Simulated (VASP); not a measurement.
# CrTeSe in VASP: a series of runs

CrTeSe is run at these levels: PBE, r2SCAN; tasks: single point.

Everything below comes from runs of VASP 6.6.1. Logs are shortened: lines on timing, memory, paths and dates and some standing lists are left out, and cuts for length are marked.

### 1 The cell of the first run

The cell holds a slab with vacuum, 3 atoms: a = 3.352 Å, b = 3.352 Å, c = 30.753 Å, α = 90.00°, β = 90.00°, γ = 120.00°.

### 2 Single point, PBE

The input, INCAR:

```
SYSTEM = CrTeSe
  PREC = Accurate
  ENCUT = 520
  EDIFF = 1E-6
  ISMEAR = 0
  SIGMA = 0.01
  LREAL = .False.
  LASPH = .True.
  NELM = 100
  ALGO = Normal
  ISIF = 2
  LWAVE = .False.
  LCHARG = .True.
  LDIPOL = .True.
  IDIPOL = 3
  DIPOL = 0.5 0.5 0.293
  GGA = PE
  LELF = .True.
  LVHAR = .True.
  LVACPOTAV = .True.
  NBANDS = 19
```

The input, KPOINTS:

```
Automatic mesh
0
Gamma
  12 12 1
  0 0 0
```

The input, POSCAR:

```
CrTeSe
1.0
    3.3515371127      0.0000000000      0.0000000000
   -1.6757685564      2.9025162813      0.0000000000
    0.0000000000      0.0000000000     30.7528300408
Cr Se Te
1 1 1
Direct
    0.3333333333      0.6666666667      0.2954920614
    0.6666666667      0.3333333333      0.3438641317
    0.6666666667      0.3333333333      0.2386117845
```

Potentials or basis: VASP PAW PBE potentials, release 64 (Cr_pv, Se, Te).

Launch:

```
$ cat potpaw_PBE.64/Cr_pv/POTCAR potpaw_PBE.64/Se/POTCAR potpaw_PBE.64/Te/POTCAR > POTCAR
$ mpirun -np 1 vasp_std > vasp.out
```

OUTCAR:

```text
SYSTEM = CrTeSe
   PREC = Accurate
   ENCUT = 520
   EDIFF = 1E-6
   ISMEAR = 0
   LREAL = .False.
   LASPH = .True.
   NELM = 100
   ISIF = 2
   GGA = PE

 ion  position               nearest neighbor table
   1  0.333  0.667  0.295-   2 2.44   2 2.44   2 2.44   3 2.61   3 2.61   3 2.61
   2  0.667  0.333  0.344-   1 2.44   1 2.44   1 2.44   3 3.24
   3  0.667  0.333  0.239-   1 2.61   1 2.61   1 2.61   2 3.24

  LATTYP: Found a hexagonal cell.
 ALAT       =     3.3515371127
 C/A-ratio  =     9.1757390734

  Lattice vectors:

 A1 = (   3.3515371127,   0.0000000000,   0.0000000000)
 A2 = (  -1.6757685564,   2.9025162813,   0.0000000000)
 A3 = (   0.0000000000,   0.0000000000,  30.7528300408)

Analysis of symmetry for initial positions (statically):
=====================================================================
 Subroutine PRICEL returns:
 Original cell was already a primitive cell.

 Routine SETGRP: Setting up the symmetry group for a
 hexagonal supercell.

 Subroutine GETGRP returns: Found  6 space group operations
 (whereof  6 operations were pure point group operations)
 out of a pool of 24 trial point group operations.

The static configuration has the point symmetry C_3v.

Analysis of symmetry for dynamics (positions and initial velocities):
=====================================================================
 Subroutine PRICEL returns:
 Original cell was already a primitive cell.

 Routine SETGRP: Setting up the symmetry group for a
 hexagonal supercell.

 Subroutine GETGRP returns: Found  6 space group operations
 (whereof  6 operations were pure point group operations)
 out of a pool of 24 trial point group operations.

The dynamic configuration has the point symmetry C_3v.

 Subroutine INISYM returns: Found  6 space group operations
 (whereof  6 operations are pure point group operations),
 and found     1 'primitive' translations

----------------------------------------------------------------------------------------

                                     Primitive cell

  volume of cell :     299.1602

  direct lattice vectors                    reciprocal lattice vectors
     3.351537113  0.000000000  0.000000000     0.298370558  0.172264322  0.000000000
    -1.675768556  2.902516281  0.000000000     0.000000000  0.344528644  0.000000000
     0.000000000  0.000000000 30.752830041     0.000000000  0.000000000  0.032517333

  length of vectors
     3.351537113  3.351537113 30.752830041     0.344528644  0.344528644  0.032517333

  position of ions in fractional coordinates (direct lattice)
     0.333333333  0.666666667  0.295492061
     0.666666667  0.333333333  0.343864132
     0.666666667  0.333333333  0.238611785

  ion indices of the primitive-cell ions
   primitive index   ion index
                 1           1
                 2           2
                 3           3

----------------------------------------------------------------------------------------

 KPOINTS: Automatic mesh

Automatic generation of k-mesh.
 Grid dimensions read from file:
 generate k-points for:   12   12    1

 Generating k-lattice:

  Cartesian coordinates                     Fractional coordinates (reciprocal lattice)
     0.024864213  0.014355360  0.000000000     0.083333333  0.000000000  0.000000000
     0.000000000  0.028710720  0.000000000     0.000000000  0.083333333  0.000000000
     0.000000000  0.000000000  0.032517333     0.000000000  0.000000000  1.000000000

  Length of vectors
     0.028710720  0.028710720  0.032517333

  Shift w.r.t. Gamma in fractional coordinates (k-lattice)
     0.000000000  0.000000000  0.000000000

 Subroutine IBZKPT returns following result:
 ===========================================

 Found     19 irreducible k-points:

 Following reciprocal coordinates:
            Coordinates               Weight
  0.000000  0.000000  0.000000      1.000000
  0.083333 -0.000000  0.000000      6.000000
  0.166667  0.000000  0.000000      6.000000
  0.250000 -0.000000  0.000000      6.000000
  0.333333  0.000000  0.000000      6.000000
  0.416667 -0.000000  0.000000      6.000000
[... 11 lines left out ...]
  0.333333  0.250000  0.000000     12.000000
  0.333333  0.333333  0.000000      2.000000
   k-points           NKPTS =     19   k-points in BZ     NKDIM =     19   number of bands    NBANDS=     19
   number of dos      NEDOS =    301   number of ions     NIONS =      3
   total plane-waves  NPLWV = 188160
   dimension x,y,z NGX =    28 NGY =   28 NGZ =  240
   dimension x,y,z NGXF=    56 NGYF=   56 NGZF=  480
   ions per type =               1   1   1
   NGX,Y,Z   is equivalent  to a cutoff of  13.89, 13.89, 12.97 a.u.
   NGXF,Y,Z  is equivalent  to a cutoff of  27.78, 27.78, 25.95 a.u.
 SYSTEM =  CrTeSe
   PREC   = accura    normal or accurate (medium, high low for compatibility)
   ISTART =      0    job   : 0-new  1-cont  2-samecut
   ICHARG =      2    charge: 1-file 2-atom 10-const
   ISPIN  =      1    spin polarized calculation?
   LNONCOLLINEAR =      F non collinear calculations
   LSORBIT =      F    spin-orbit coupling
   LASPH  =      T    aspherical Exc in radial PAW
   ENCUT  =  520.0 eV  38.22 Ry    6.18 a.u.   6.23  6.23 57.18*2*pi/ulx,y,z
   NELM   =    100;   NELMIN=  2; NELMDL= -5     # of ELM steps
   EDIFF  = 0.1E-05   stopping-criterion for ELM
   LREAL  =      F    real-space projection
   EDIFFG = 0.1E-04   stopping-criterion for IOM
   NSW    =      0    number of steps for IOM
   IBRION =     -1    ionic relax: 0-MD 1-quasi-New 2-CG
   NFREE  =      0    steps in history (QN), initial steepest desc. (CG)
   ISIF   =      2    stress and relaxation
   ISYM   =      2    0-nonsym 1-usesym 2-fastsym
   POTIM  = 0.5000    time-step for ionic-motion
   TEBEG  =    0.0;   TEEND  =   0.0 temperature during run
   PSTRESS=    0.0 pullay stress
   NELECT =      24.0000    total number of electrons
   NUPDOWN=      -1.0000    fix difference up-down
   EMIN   =  10.00;   EMAX   =-10.00  energy-range for DOS
   EFERMI =   0.00;   METHOD = LEGACY
   ISMEAR =     0;   SIGMA  =   0.01  broadening in eV -4-tet -1-fermi 0-gaus
   EFERMI_NEDOS =   21; number of points for ismear=-14 and -15
   IALGO  =     38    algorithm
   IMIX   =      4    mixing-type and parameters
     AMIX     =   0.40;   BMIX     =  1.00
     AMIX_MAG =   1.60;   BMIX_MAG =  1.00
  volume/ion in A,a.u.               =      99.72       672.94
  Fermi-wavevector in a.u.,A,eV,Ry     =   0.706064  1.334267  6.782860  0.498526
  Thomas-Fermi vector in A             =   1.791744
   LORBIT       =      0    0 simple, 1 ext, 2 COOP (PROOUT), +10 PAW based schemes
   GGA     = PE    functional components
   LHFCALC =     F    Hartree Fock is set to
   AEXX    =    0.0000 exact exchange contribution
   IVDW    =     0    specifies the selected vdW correction
   LEPSILON=     F    determine dielectric tensor
   LRPA    =     F    only Hartree local field effects (RPA)
 non-spin polarized calculation
 Gauss-broadening in eV      SIGMA  =   0.01
  energy-cutoff  :      520.00
  volume of cell :      299.16
 maximum number of plane-waves:      8107
 NGX is ok and might be reduce to    28
   NGX = 13   NGY = 13   NGZ =115

 number of electron      23.9999996 magnetization

 dipolmoment           0.000000      0.000000      0.042078 electrons x Angstroem

 Free energy of the ion-electron system (eV)
  ---------------------------------------------------
  ext. energy  EPLUGINS =         0.00000000
  ---------------------------------------------------
  free energy    TOTEN  =       -16.92162553 eV

  energy without entropy =      -16.92162553  energy(sigma->0) =      -16.92162553

 E-fermi :  -2.4863     XC(G=0):  -2.6103

 val. band max:       -2.5458155077   @ k =   0.0000   0.0000   0.0000
 cond. band min:      -1.9899742006   @ k =   0.3333   0.3333   0.0000
 fundamental gap:      0.5558413071
 Fermi energy:        -2.4862911825

 k-point     1 :       0.0000    0.0000    0.0000
  band No.  band energies     occupation
      1     -45.4197      2.00000
      2     -45.3922      2.00000
      3     -45.3922      2.00000
      4     -16.5384      2.00000
      5     -15.2668      2.00000
      6      -7.8240      2.00000
[... 11 lines left out ...]
     18       2.2506      0.00000
     19       2.4221      0.00000

 k-point     2 :       0.0833   -0.0000    0.0000
  band No.  band energies     occupation
      1     -45.4191      2.00000
      2     -45.3953      2.00000
      3     -45.3930      2.00000
      4     -16.4502      2.00000
      5     -15.1768      2.00000
      6      -7.7233      2.00000
[... 11 lines left out ...]
     18       2.3813      0.00000
     19       2.5583      0.00000

 k-point     3 :       0.1667    0.0000    0.0000
  band No.  band energies     occupation
      1     -45.4174      2.00000
      2     -45.4039      2.00000
      3     -45.3950      2.00000
      4     -16.1980      2.00000
      5     -14.9099      2.00000
      6      -7.4367      2.00000
[... 11 lines left out ...]
     18       2.7505      0.00000
     19       2.9224      0.00000

 k-point     4 :       0.2500   -0.0000    0.0000
  band No.  band energies     occupation
      1     -45.4157      2.00000
      2     -45.4150      2.00000
      3     -45.3978      2.00000
      4     -15.8228      2.00000
      5     -14.4787      2.00000
      6      -7.0316      2.00000
[... 11 lines left out ...]
     18       3.3411      0.00000
     19       3.4836      0.00000

 k-point     5 :       0.3333    0.0000    0.0000
  band No.  band energies     occupation
      1     -45.4273      2.00000
      2     -45.4127      2.00000
      3     -45.4006      2.00000
      4     -15.4028      2.00000
      5     -13.9231      2.00000
      6      -7.1952      2.00000
[... 11 lines left out ...]
     18       3.4108      0.00000
     19       4.0167      0.00000

 k-point     6 :       0.4167   -0.0000    0.0000
  band No.  band energies     occupation
      1     -45.4358      2.00000
      2     -45.4110      2.00000
      3     -45.4026      2.00000
      4     -15.0574      2.00000
      5     -13.3665      2.00000
      6      -8.1344      2.00000
[... 11 lines left out ...]
     18       3.7220      0.00000
     19       4.1329      0.00000

 k-point     7 :       0.5000   -0.0000    0.0000
  band No.  band energies     occupation
      1     -45.4389      2.00000
      2     -45.4104      2.00000
      3     -45.4033      2.00000
      4     -14.9205      2.00000
      5     -13.1024      2.00000
      6      -8.5598      2.00000
[... 11 lines left out ...]
     18       3.6656      0.00000
     19       4.2748      0.00000

 k-point     8 :       0.0833    0.0833    0.0000
  band No.  band energies     occupation
      1     -45.4179      2.00000
      2     -45.4010      2.00000
      3     -45.3945      2.00000
      4     -16.2799      2.00000
      5     -14.9982      2.00000
      6      -7.5292      2.00000
[... 146 lines left out ...]
 k-point    15 :       0.3333    0.1667    0.0000
  band No.  band energies     occupation
      1     -45.4331      2.00000
      2     -45.4104      2.00000
      3     -45.4092      2.00000
      4     -14.9431      2.00000
      5     -13.1742      2.00000
      6      -7.8583      2.00000
[... 11 lines left out ...]
     18       4.4330      0.00000
     19       4.9449      0.00000

 k-point    16 :       0.4167    0.1667    0.0000
  band No.  band energies     occupation
      1     -45.4351      2.00000
      2     -45.4105      2.00000
      3     -45.4099      2.00000
      4     -14.8244      2.00000
      5     -12.9352      2.00000
      6      -8.1981      2.00000
[... 11 lines left out ...]
     18       4.5316      0.00000
     19       4.9708      0.00000

 k-point    17 :       0.2500    0.2500    0.0000
  band No.  band energies     occupation
      1     -45.4303      2.00000
      2     -45.4119      2.00000
      3     -45.4104      2.00000
      4     -14.9505      2.00000
      5     -13.1967      2.00000
      6      -7.4979      2.00000
[... 11 lines left out ...]
     18       4.0359      0.00000
     19       4.6123      0.00000

 k-point    18 :       0.3333    0.2500    0.0000
  band No.  band energies     occupation
      1     -45.4310      2.00000
      2     -45.4165      2.00000
      3     -45.4096      2.00000
      4     -14.7687      2.00000
      5     -12.8376      2.00000
      6      -7.7262      2.00000
[... 11 lines left out ...]
     18       3.5070      0.00000
     19       5.1382      0.00000

 k-point    19 :       0.3333    0.3333    0.0000
  band No.  band energies     occupation
      1     -45.4279      2.00000
      2     -45.4216      2.00000
      3     -45.4093      2.00000
      4     -14.7040      2.00000
      5     -12.7039      2.00000
      6      -7.2592      2.00000
[... 11 lines left out ...]
     18       2.7689      0.00000
     19       5.1272      0.00000

------------------------ aborting loop because EDIFF is reached ----------------------------------------

  FORCE on cell =-STRESS in cart. coord.  units (eV):
  Direction    XX          YY          ZZ          XY          YZ          ZX
  --------------------------------------------------------------------------------------
  -------------------------------------------------------------------------------------
  Total        0.2627098      0.2627098      0.8942127     -0.0000000      0.0000000     -0.0000000
  in kB        1.4069643      1.4069643      4.7890306     -0.0000000      0.0000000     -0.0000000
  external PRESSURE =       2.5343198 kB  Pullay stress =       0.0000000 kB

 VOLUME and BASIS-vectors are now :
 -----------------------------------------------------------------------------
  energy-cutoff  :      520.00
  volume of cell :      299.16
      direct lattice vectors                 reciprocal lattice vectors
     3.351537113  0.000000000  0.000000000     0.298370558  0.172264322  0.000000000
    -1.675768556  2.902516281  0.000000000     0.000000000  0.344528644  0.000000000
     0.000000000  0.000000000 30.752830041     0.000000000  0.000000000  0.032517333

 POSITION                                       TOTAL-FORCE (eV/Angst)
 -----------------------------------------------------------------------------------
     -0.00000      1.93501      9.08722         0.000000      0.000000     -0.007001
      1.67577      0.96751     10.57480        -0.000000     -0.000000      0.282379
      1.67577      0.96751      7.33799        -0.000000      0.000000     -0.275378
 -----------------------------------------------------------------------------------
    total drift:                                0.000000     -0.000000     -0.000815

  FREE ENERGIE OF THE ION-ELECTRON SYSTEM (eV)
  ---------------------------------------------------
  free  energy   TOTEN  =       -16.9216255335 eV

  energy  without entropy=      -16.9216255335  energy(sigma->0) =      -16.92162553

 vacuum level on the upper side and lower side of the slab         2.888         2.106
```

Wall time 6.2 min (1 thread of Intel Xeon Platinum 8259CL at 2.50GHz (Skylake/Cascade Lake), shared host); peak memory 0.53 GiB.

Results:

```yaml
Free_energy: -16.9216 eV
Largest_force: 0.282 eV/Å
Band_gap_on_the_k_mesh: 0.56 eV, indirect (least direct gap 0.64 eV)
```

Forces in eV/Å, atoms in the order of the input:
```
Cr   0.000  0.000 -0.007
Se   0.000  0.000  0.282
Te   0.000  0.000 -0.275
```

Caveat: spin-orbit coupling is left out, which moves the levels of the heavy elements. Spin polarisation is off, so any magnetic state and its effect on volume and gap are missing.

### 3 Single point, r2SCAN

POSCAR is that of step 2.

The input, INCAR.step1:

```
SYSTEM = CrTeSe
ALGO     = Normal         ! electronic algorithm
DIPOL    = 0.5 0.5 0.293
EDIFF    = 1E-4           ! SCF threshold, eV
ENCUT    = 520            ! plane-wave cutoff, eV
GGA      = PE             ! functional
IDIPOL   = 3            
ISMEAR   = 0              ! smearing method
LASPH    = .TRUE.         ! aspherical terms in the spheres
LCHARG   = .FALSE.        ! write CHGCAR
LDIPOL   = .TRUE.       
LREAL    = .FALSE.        ! projectors in reciprocal space
LWAVE    = .TRUE.         ! write WAVECAR
NBANDS   = 19             ! bands
NELM     = 80             ! most SCF steps
PREC     = Accurate       ! precision mode
SIGMA    = 0.01           ! smearing width, eV
```

The input, INCAR.step2:

```
SYSTEM = CrTeSe
ALGO     = Normal         ! electronic algorithm
DIPOL    = 0.5 0.5 0.293
EDIFF    = 1E-7           ! SCF threshold, eV
ENCUT    = 520            ! plane-wave cutoff, eV
IDIPOL   = 3            
ISIF     = 2              ! what is computed and relaxed
ISMEAR   = 0              ! smearing method
ISTART   = 1            
LASPH    = .TRUE.         ! aspherical terms in the spheres
LCHARG   = .FALSE.        ! write CHGCAR
LDIPOL   = .TRUE.       
LMIXTAU  = .TRUE.       
LREAL    = .FALSE.        ! projectors in reciprocal space
LWAVE    = .FALSE.        ! write WAVECAR
METAGGA  = R2SCAN         ! meta-GGA
NBANDS   = 19             ! bands
NELM     = 80             ! most SCF steps
PREC     = Accurate       ! precision mode
SIGMA    = 0.01           ! smearing width, eV
```

The input, KPOINTS:

```
k-points
0
G
  12 12 1
  0 0 0
```

Potentials or basis: VASP PAW PBE potentials, release 64 (Cr_pv, Se, Te).

Launch:

```
$ cat potpaw_PBE.64/Cr_pv/POTCAR potpaw_PBE.64/Se/POTCAR potpaw_PBE.64/Te/POTCAR > POTCAR
$ cp INCAR.step1 INCAR
$ mpirun -np 1 vasp_std > vasp.out
$ cp INCAR.step2 INCAR
$ mpirun -np 1 vasp_std > vasp.out
```

Wall time 19 min (1 thread of Oxide Virtual Turin-like, shared host); peak memory 0.54 GiB.

It converged, with:

| Item | Value |
| --- | --- |
| Free energy | -55.2554 eV |
| Largest force | 0.006 eV/Å |
| Band gap on the k mesh | 0.59 eV, indirect (least direct gap 0.66 eV) |

Forces in eV/Å, atoms in the order of the input:
```
Cr   0.000  0.000  0.004
Se   0.000  0.000  0.002
Te   0.000  0.000 -0.006
```

Levels at points of the mesh, in eV from the valence-band top:
| k point | band 8 | band 9 | band 10 | band 11 | band 12 | band 13 | band 14 | band 15 | band 16 | band 17 |
| --- | --- | --- | --- | --- | --- | --- | --- | --- | --- | --- |
| (0.00, 0.00, 0.00) | -1.82 | -1.82 | -0.80 | -0.80 | 0.00 | 2.67 | 2.67 | 3.63 | 3.64 | 3.64 |
| (0.50, 0.00, 0.00) | -3.65 | -2.32 | -1.57 | -0.77 | -0.61 | 0.86 | 1.04 | 2.74 | 3.11 | 3.53 |

Caveat: the PAW data sets were made with another functional, which shifts forces and pressure a little; spin-orbit coupling is left out, which moves the levels of the heavy elements.
